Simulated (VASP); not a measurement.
# NbH (I4/mmm) in VASP: notebook

NbH is run at these levels: PBEsol; tasks: single point.

Program: VASP 6.6.1. These are calculated values, not measurements. Logs are shortened: lines on timing, memory, paths and dates and some standing lists are left out, and cuts for length are marked.

### 1 The cell of the first run

It takes space group I4/mmm (No. 139, tetragonal). Conventional cell: a = 3.051 Å, b = 3.051 Å, c = 4.188 Å, α = 90.00°, β = 90.00°, γ = 90.00°. Nb (site symmetry 4/mmm) has 6 H at 2.09 to 2.16 Å within 2.8 Å. H (site symmetry 4/mmm) has 6 Nb at 2.09 to 2.16 Å within 2.8 Å.

### 2 Single point, PBEsol (biaxial strain in the a-b plane: -4.0 %, then relaxed in part)

File INCAR:

```
SYSTEM = NbH
ALGO = Normal ; EDIFF = 1E-6
ENCUT = 520 ; GGA = PS
ISIF = 2 ; ISMEAR = 0
LASPH = .TRUE. ; LCHARG = .FALSE.
LREAL = .FALSE. ; LWAVE = .FALSE.
NBANDS = 22 ; NELM = 80
PREC = Accurate ; SIGMA = 0.1
```

File KPOINTS:

```
k-points
0
G
  14 14 12
  0 0 0
```

File POSCAR:

```
NbH
1.0
    3.0505485958      0.0000000000      0.0000000000
    0.0000000000      3.0505485958      0.0000000000
    0.0000000000      0.0000000000      4.1876803312
Nb H
2 2
Direct
    0.0000000000      0.0000000000      0.0000000000
    0.5000000000      0.5000000000      0.5000000000
    0.0000000000      0.0000000000      0.5000000000
    0.5000000000      0.5000000000      0.0000000000
```

Potentials or basis: VASP PAW PBE potentials, release 64 (Nb_sv, H).

The run is started by

```console
> cat potpaw_PBE.64/Nb_sv/POTCAR potpaw_PBE.64/H/POTCAR > POTCAR
> mpirun -np 1 vasp_std > vasp.out
```

OUTCAR:

```text
SYSTEM = NbH
   EDIFF = 1E-6
   ENCUT = 520
   GGA = PS
   ISIF = 2
   ISMEAR = 0
   LASPH = .TRUE.
   LREAL = .FALSE.
   NELM = 80
   PREC = Accurate

 ion  position               nearest neighbor table
   1  0.000  0.000  0.000-   2 3.01   2 3.01   2 3.01   2 3.01   2 3.01   2 3.01   2 3.01   2 3.01

   2  0.500  0.500  0.500-   1 3.01   1 3.01   1 3.01   1 3.01   1 3.01   1 3.01   1 3.01   1 3.01

   3  0.000  0.000  0.500-
   4  0.500  0.500  0.000-

  LATTYP: Found a simple tetragonal cell.
 ALAT       =     3.0505485958
 C/A-ratio  =     1.3727630292

  Lattice vectors:

 A1 = (   3.0505485958,   0.0000000000,   0.0000000000)
 A2 = (   0.0000000000,   3.0505485958,   0.0000000000)
 A3 = (   0.0000000000,   0.0000000000,   4.1876803312)

Analysis of symmetry for initial positions (statically):
=====================================================================
 Subroutine PRICEL returns following result:

  LATTYP: Found a body centered tetragonal cell.
 ALAT       =     3.0505485958
 C/A-ratio  =     1.3727630292

  Lattice vectors:

 A1 = (  -1.5252742979,  -1.5252742979,  -2.0938401656)
 A2 = (   1.5252742979,   1.5252742979,  -2.0938401656)
 A3 = (   1.5252742979,  -1.5252742979,   2.0938401656)

   2 primitive cells build up your supercell.

 Routine SETGRP: Setting up the symmetry group for a
 simple tetragonal supercell.

 Subroutine GETGRP returns: Found 16 space group operations
 (whereof 16 operations were pure point group operations)
 out of a pool of 16 trial point group operations.

The static configuration has the point symmetry D_4h.

Analysis of symmetry for dynamics (positions and initial velocities):
=====================================================================
 Subroutine PRICEL returns following result:

  LATTYP: Found a body centered tetragonal cell.
 ALAT       =     3.0505485958
 C/A-ratio  =     1.3727630292

  Lattice vectors:

 A1 = (  -1.5252742979,  -1.5252742979,  -2.0938401656)
 A2 = (   1.5252742979,   1.5252742979,  -2.0938401656)
 A3 = (   1.5252742979,  -1.5252742979,   2.0938401656)

   2 primitive cells build up your supercell.

 Routine SETGRP: Setting up the symmetry group for a
 simple tetragonal supercell.

[... 99 lines left out ...]
   LNONCOLLINEAR =      F non collinear calculations
   LSORBIT =      F    spin-orbit coupling
   LASPH  =      T    aspherical Exc in radial PAW
   ENCUT  =  520.0 eV  38.22 Ry    6.18 a.u.   5.67  5.67  7.79*2*pi/ulx,y,z
   NELM   =     80;   NELMIN=  2; NELMDL= -5     # of ELM steps
   EDIFF  = 0.1E-05   stopping-criterion for ELM
   LREAL  =      F    real-space projection
   EDIFFG = 0.1E-04   stopping-criterion for IOM
   NSW    =      0    number of steps for IOM
   IBRION =     -1    ionic relax: 0-MD 1-quasi-New 2-CG
   NFREE  =      0    steps in history (QN), initial steepest desc. (CG)
   ISIF   =      2    stress and relaxation
   ISYM   =      2    0-nonsym 1-usesym 2-fastsym
   POTIM  = 0.5000    time-step for ionic-motion
   TEBEG  =    0.0;   TEEND  =   0.0 temperature during run
   PSTRESS=    0.0 pullay stress
   NELECT =      28.0000    total number of electrons
   NUPDOWN=      -1.0000    fix difference up-down
   EMIN   =  10.00;   EMAX   =-10.00  energy-range for DOS
   EFERMI =   0.00;   METHOD = LEGACY
   ISMEAR =     0;   SIGMA  =   0.10  broadening in eV -4-tet -1-fermi 0-gaus
   EFERMI_NEDOS =   21; number of points for ismear=-14 and -15
   IALGO  =     38    algorithm
   IMIX   =      4    mixing-type and parameters
     AMIX     =   0.40;   BMIX     =  1.00
     AMIX_MAG =   1.60;   BMIX_MAG =  1.00
  volume/ion in A,a.u.               =       9.74        65.75
  Fermi-wavevector in a.u.,A,eV,Ry     =   1.466283  2.770872 29.252320  2.149985
  Thomas-Fermi vector in A             =   2.582039
   LORBIT       =      0    0 simple, 1 ext, 2 COOP (PROOUT), +10 PAW based schemes
   GGA     = PS    functional components
   LHFCALC =     F    Hartree Fock is set to
   AEXX    =    0.0000 exact exchange contribution
   IVDW    =     0    specifies the selected vdW correction
   LEPSILON=     F    determine dielectric tensor
   LRPA    =     F    only Hartree local field effects (RPA)
 non-spin polarized calculation
 Gauss-broadening in eV      SIGMA  =   0.10
  energy-cutoff  :      520.00
  volume of cell :       38.97
 maximum number of plane-waves:      1064
 NGX is ok and might be reduce to    24
   NGX = 11   NGY = 11   NGZ = 15

 number of electron      27.9999999 magnetization

 Free energy of the ion-electron system (eV)
  ---------------------------------------------------
  ext. energy  EPLUGINS =         0.00000000
  ---------------------------------------------------
  free energy    TOTEN  =       -29.25066522 eV

  energy without entropy =      -29.23906585  energy(sigma->0) =      -29.24486554

 E-fermi :  11.3943     XC(G=0): -12.7890

 val. band max:       11.3862566869   @ k =   0.2143   0.0000   0.1667
 cond. band min:      11.3948657787   @ k =   0.2143   0.0000   0.3333
 fundamental gap:      0.0086090918
 Fermi energy:        11.3942565232

 k-point     1 :       0.0000    0.0000    0.0000
  band No.  band energies     occupation
      1     -43.3425      2.00000
      2     -43.0944      2.00000
      3     -19.8903      2.00000
      4     -19.2889      2.00000
      5     -19.2889      2.00000
      6     -18.8556      2.00000
[... 589 lines left out ...]
     21      19.7715      0.00000
     22      20.1633      0.00000

 [... further k-points ...]

------------------------ aborting loop because EDIFF is reached ----------------------------------------

  FORCE on cell =-STRESS in cart. coord.  units (eV):
  Direction    XX          YY          ZZ          XY          YZ          ZX
  --------------------------------------------------------------------------------------
  -------------------------------------------------------------------------------------
  Total        0.4425703      0.4425703     -0.1041522      0.0000000      0.0000000     -0.0000000
  in kB       18.1954754     18.1954754     -4.2820289      0.0000000      0.0000000     -0.0000000
  external PRESSURE =      10.7029740 kB  Pullay stress =       0.0000000 kB

 VOLUME and BASIS-vectors are now :
 -----------------------------------------------------------------------------
  energy-cutoff  :      520.00
  volume of cell :       38.97
      direct lattice vectors                 reciprocal lattice vectors
     3.050548596  0.000000000  0.000000000     0.327809890  0.000000000  0.000000000
     0.000000000  3.050548596  0.000000000     0.000000000  0.327809890  0.000000000
     0.000000000  0.000000000  4.187680331     0.000000000  0.000000000  0.238795687

 POSITION                                       TOTAL-FORCE (eV/Angst)
 -----------------------------------------------------------------------------------
      0.00000      0.00000      0.00000         0.000000      0.000000     -0.000000
      1.52527      1.52527      2.09384        -0.000000     -0.000000      0.000000
      0.00000      0.00000      2.09384         0.000000      0.000000     -0.000000
      1.52527      1.52527      0.00000         0.000000      0.000000     -0.000000
 -----------------------------------------------------------------------------------
    total drift:                                0.000000      0.000000     -0.000000

  FREE ENERGIE OF THE ION-ELECTRON SYSTEM (eV)
  ---------------------------------------------------
  free  energy   TOTEN  =       -29.2506652225 eV

  energy  without entropy=      -29.2390658525  energy(sigma->0) =      -29.24486554
```

stdout:

```text
POSCAR found type information on POSCAR NbH
 POSCAR found :  2 types and       4 ions
 scaLAPACK will be used
 -----------------------------------------------------------------------------
|                                                                             |
|                                                                             |
|     You enforced a specific xc type in the INCAR file but a different       |
|     I HOPE YOU KNOW WHAT YOU ARE DOING!                                     |
|                                                                             |
 -----------------------------------------------------------------------------

 LDA part: xc-table for (Slater+PW92), standard interpolation
 POSCAR, INCAR and KPOINTS ok, starting setup
 FFT: planning ... GRIDC
 FFT: planning ... GRID_SOFT
 FFT: planning ... GRID
 WAVECAR not read
 entering main loop
```

Run time: 71 s. Hardware: 1 thread of Intel Xeon Platinum 8488C (Sapphire Rapids), shared host; peak memory 0.29 GiB.

What came out:

```yaml
Free_energy: -29.2507 eV
Pressure: 1.1 GPa
Band_gap_on_the_k_mesh: zero (bands 14 and 15 overlap by 2.82 eV)
```

Caveat: the cell differs from its parent crystal (biaxial strain in the a-b plane: -4.0 %, then relaxed in part); the PAW data sets were made with another functional, which shifts forces and pressure a little.

### 3 Single point, PBEsol (biaxial strain in the a-b plane: -6.0 %, then relaxed in part)

File INCAR:

```
SYSTEM = NbH
PREC = Accurate
ENCUT = 520
EDIFF = 1E-6
ISMEAR = 0
SIGMA = 0.1
LREAL = .FALSE.
LASPH = .TRUE.
NELM = 100
ALGO = Normal
ISIF = 2
LWAVE = .FALSE.
LCHARG = .FALSE.
GGA = PS
NBANDS = 22
```

File KPOINTS:

```
Automatic mesh
0
G
  14 14 12
  0 0 0
```

File POSCAR:

```
NbH
1.0
    2.9869955000      0.0000000000      0.0000000000
    0.0000000000      2.9869955000      0.0000000000
    0.0000000000      0.0000000000      4.4248501298
Nb H
2 2
Direct
    0.0000000000      0.0000000000      0.0000000000
    0.5000000000      0.5000000000      0.5000000000
    0.0000000000      0.0000000000      0.5000000000
    0.5000000000      0.5000000000      0.0000000000
```

Potentials or basis: VASP PAW PBE potentials, release 64 (Nb_sv, H).

The run is started by

```console
> cat potpaw_PBE.64/Nb_sv/POTCAR potpaw_PBE.64/H/POTCAR > POTCAR
> mpirun -np 1 vasp_std > vasp.out
```

Wall time 91 s (1 thread of Intel Xeon Platinum 8488C (Sapphire Rapids), shared host); peak memory 0.29 GiB.

It converged, with:

```yaml
Free_energy: -29.2505 eV
Pressure: -1.5 GPa
Band_gap_on_the_k_mesh: zero (bands 14 and 15 overlap by 3.10 eV)
```

Stress tensor (GPa, compression positive):
```
-2.04  0.00  0.00
 0.00 -2.04  0.00
 0.00  0.00 -0.40
```

Levels at points of the mesh, in eV from the Fermi level:
```
           k point  band 11  band 12  band 13  band 14  band 15  band 16  band 17  band 18
(0.00, 0.00, 0.00)    -3.40    -0.52     0.00     0.00     1.71     1.81     2.46     4.03
(0.50, 0.00, 0.00)    -2.40    -2.40    -1.78    -1.78     0.50     0.50     2.24     2.24
(0.50, 0.50, 0.00)    -3.47    -3.47     2.61     2.61     3.93     3.93     4.51     4.51
(0.00, 0.00, 0.50)    -2.20    -2.20    -0.61    -0.61     1.64     1.64     1.64     1.64
(0.50, 0.00, 0.50)    -4.33    -4.33    -0.99    -0.99    -0.49    -0.49     3.96     3.96
(0.50, 0.50, 0.50)    -1.48    -1.48    -1.48    -1.48     0.85     0.85     5.09     5.09
```

Caveat: the cell differs from its parent crystal (biaxial strain in the a-b plane: -6.0 %, then relaxed in part); the PAW data sets were made with another functional, which shifts forces and pressure a little.
